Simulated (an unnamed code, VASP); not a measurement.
**SnO2: VASP beside the unnamed code**

The input INCAR:

```
SYSTEM = SnO2
  PREC = Accurate
  ENCUT = 520
  EDIFF = 1E-6
  ISMEAR = 0
  SIGMA = 0.05
  LREAL = .FALSE.
  LASPH = .TRUE.
  NELM = 80
  ALGO = Normal
  ISIF = 2
  LWAVE = .FALSE.
  LCHARG = .FALSE.
  NBANDS = 35
```

File KPOINTS:

```
regular mesh
0
G
  10 10 10
  0 0 0
```

File POSCAR:

```
SnO2
1.0
   -1.9066685150      1.9066685150      5.0901677903
    1.9066685150     -1.9066685150      5.0901677903
    1.9066685150      1.9066685150     -5.0901677903
Sn O
2 4
Direct
    0.7500000000      0.2500000000      0.5000000000
    0.0000000000      0.0000000000      0.0000000000
    0.7969975834      0.7969975834      0.0000000000
    0.9530024166      0.4530024166      0.5000000000
    0.2030024166      0.2030024166      0.0000000000
    0.5469975834      0.0469975834      0.5000000000
```

Input for the unnamed code:

```yaml
crystal:
  lattice:
    - [-1.906668515, 1.906668515, 5.0901677903]
    - [1.906668515, -1.906668515, 5.0901677903]
    - [1.906668515, 1.906668515, -5.0901677903]
  atoms:
    - { symbol: Sn, position: [0.75, 0.25, 0.5] }
    - { symbol: Sn, position: [0.0, 0.0, 0.0] }
    - { symbol: O, position: [0.7969975834, 0.7969975834, 0.0] }
    - { symbol: O, position: [0.9530024166, 0.4530024166, 0.5] }
    - { symbol: O, position: [0.2030024166, 0.2030024166, 0.0] }
    - { symbol: O, position: [0.5469975834, 0.0469975834, 0.5] }
basis:
  ecutwfc: 420
kpoints:
  mp_grid: { grid: [10, 10, 10] }
hamiltonian:
  xc: lda
scf:
  occupations: { method: gaussian, width: 0.05 }
output:
  forces: true
  stress: true
  eigenvalues: true
```

Change from the starting cell: strain -0.040 along x and y, +0.000 along z, atoms carried along.

Alike in both runs: task single point; functional LDA; k mesh 10 × 10 × 10; occupations gaussian, width 0.05 eV; no spin polarisation.

|  | VASP | unnamed code |
| --- | --- | --- |
| version | VASP 6.6.1 | unnamed code |
| potentials or method | VASP PAW LDA potentials, release 64 (Sn_d, O) | scalar-relativistic, plane waves, PAW |
| plane-wave cutoff (eV) | 520 | 420 |
| valence electrons in the cell | 52 | 52 |

VASP gave:

```
gap on the k mesh at the Fermi level (eV)                     : 2.59
least direct gap on the mesh (eV)                             : 3.03
pressure (GPa)                                                : 19.2
traceless stress, the component that is largest in VASP (GPa) : -5.91
rms of the force components (eV/Å)                            : 0.023
```

Which values does the unnamed code return?

gap on the k mesh at the Fermi level (eV): 2.55; least direct gap on the mesh (eV): 2.99; pressure (GPa): 18.0; traceless stress, the component that is largest in VASP (GPa): -6.00; rms of the force components (eV/Å): 0.038.

LDA's correlation is that of Perdew and Zunger in VASP and of Perdew and Wang (1992) in the unnamed code. Atom by atom the forces differ by 0.015 eV/Å (rms over components).

How long it took:

- unnamed code: 5.9 s of wall time on 2 threads of an Intel Xeon Platinum 8375C (Ice Lake), started by `dft run input.yaml --threads 2 --pin off --max-ram 5120MiB --backend cpu --events-out ev --progress --plain --runs-dir out`.

Each run was timed once on a host shared with other jobs, which can slow it. A run may also have computed things that aren't shown. The unnamed code was a development build. These times show the scale of the cost.
